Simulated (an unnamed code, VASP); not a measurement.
## Al in VASP and in the unnamed code

```
Al
1.0
    -1.52046    1.71456    1.61751
     1.52046   -1.71456    1.61751
     1.52046    1.71456   -1.61751
Al
1
Direct
  0.00000 0.00000 0.00000
```

Change from the starting cell: strain -0.0600 x Voigt [1, -1, 0, 0, 0, 0], atoms carried along.

Alike in both runs: task single point; functional PBE; k mesh 26 × 26 × 26; occupations gaussian, width 0.15 eV; no spin polarisation.

|  | VASP | unnamed code |
| --- | --- | --- |
| version | VASP 6.6.1 | unnamed code |
| potentials or method | VASP PAW PBE potentials, release 64 (Al) | scalar-relativistic, plane waves, PAW |
| plane-wave cutoff (eV) | 520 | 420 |
| valence electrons in the cell | 3 | 3 |

```csv
,VASP,unnamed code,unnamed code less VASP
gap on the k mesh at the Fermi level (eV),none,none,-
pressure (GPa),0.1,0.1,+0.02
"traceless stress, the component that is largest in VASP (GPa)",2.11,2.10,-0.010
```

A gap of «none» marks a metal or a gap that the smearing closes.

Time and hardware:

|  | VASP | unnamed code |
| --- | --- | --- |
| wall time | not given | 17 s |
| run on | 1 core | 1 thread |
| processor | AMD EPYC 7R43 (Zen 3) | Intel Xeon Platinum 8259CL (Skylake/Cascade Lake) |
| launch command | `mpirun -np 1 vasp_std > vasp.out` | `dft run input.yaml --threads 1 --pin off --max-ram 2560MiB --backend cpu --events-out ev --progress --plain --runs-dir out` |

Each run was timed once on a shared host, so it is rough. A run may also have computed things that aren't shown. The unnamed code was a development build. These times show the scale of the cost.
